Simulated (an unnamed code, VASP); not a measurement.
Cd2HgS3: VASP beside the unnamed code

INCAR

```
  PREC = Accurate
  ENCUT = 630
  EDIFF = 1E-7
  ISMEAR = 0
  SIGMA = 0.1
  LREAL = False
  LASPH = True
  NELM = 120
  ALGO = Normal
  ISIF = 3
  LWAVE = False
  LCHARG = False
  GGA = PE
  IBRION = 2
  NSW = 90
  EDIFFG = -0.04
  GGA_COMPAT = False
  NELMIN = 4
```

KPOINTS

```
regular mesh
0
Gamma
  6 6 2
```

POSCAR

```
Cd2HgS3
1.0
    4.0967736500      0.0000000000      0.0000000000
   -2.0483868300      3.5479100600      0.0000000000
    0.0000000000      0.0000000000     10.0350050400
Cd Hg S
2 1 3
Direct
    0.0000000000      0.0000000000      0.0000000000
    0.6666666700      0.3333333300      0.3333333300
    0.3333333300      0.6666666700      0.6666666700
    0.0000000000      0.0000000000      0.7500000000
    0.3333333300      0.6666666700      0.4166666700
    0.6666666700      0.3333333300      0.0833333300
```

Input for the unnamed code:

```yaml
crystal:
  lattice:
    - [4.09677365, 0.0, 0.0]
    - [-2.04838683, 3.54791006, 0.0]
    - [0.0, 0.0, 10.03500504]
  atoms:
    - { symbol: Cd, position: [0.0, 0.0, 0.0] }
    - { symbol: Cd, position: [0.66666667, 0.33333333, 0.33333333] }
    - { symbol: Hg, position: [0.33333333, 0.66666667, 0.66666667] }
    - { symbol: S, position: [0.0, 0.0, 0.75] }
    - { symbol: S, position: [0.33333333, 0.66666667, 0.41666667] }
    - { symbol: S, position: [0.66666667, 0.33333333, 0.08333333] }
basis:
  ecutwfc: 420
kpoints:
  mp_grid: { grid: [6, 6, 2] }
hamiltonian:
  xc: pbe
scf:
  occupations: { method: gaussian, width: 0.1 }
  lower_state_search: "off"
output:
  forces: true
  stress: true
  eigenvalues: true
relax:
  adjacent_minimum: "off"
  f_tol: 0.04
  max_steps: 70
  cell: { stress_tol: 0.4 }
```

Alike in both runs: task relaxation of cell and atoms; functional PBE; k mesh 6 × 6 × 2; occupations gaussian, width 0.1 eV; no spin polarisation.

```csv
,VASP,unnamed code
version,VASP 6.6.1,unnamed code
potentials or method,"VASP PAW PBE potentials, release 64 (Cd_sv_GW, Hg_sv_GW, S)","scalar-relativistic, plane waves, PAW"
plane-wave cutoff (eV),630,420
valence electrons in the cell,78,78
```

```tsv
	VASP	unnamed code	unnamed code less VASP
gap on the k mesh at the Fermi level, each at its own relaxed structure (eV)	0.37	0.36	-0.006
relaxed volume (Å³/atom)	26.16	26.31	+0.147
relaxed length of the cell vector where the two differ most in proportion (Å)	4.200	4.208	+0.0082
```

Spin-orbit coupling is off throughout.

How long it took:

|  | VASP | unnamed code |
| --- | --- | --- |
| wall time | not given | 29 s |
| run on | 1 core | 1 thread |
| processor | Intel Xeon Platinum 8488C (Sapphire Rapids) | Arm Neoverse V1 |
| launch command | `mpirun -np 1 vasp_std > vasp.out` | `dft run input.yaml --threads 1 --pin off --max-ram 2560MiB --backend cpu --events-out ev --progress --plain --runs-dir out` |

Each run was timed once on a host shared with other jobs, which can slow it. The unnamed code's time covers its whole relaxation, of 3 steps. The unnamed code was a development build. These times show the scale of the cost.
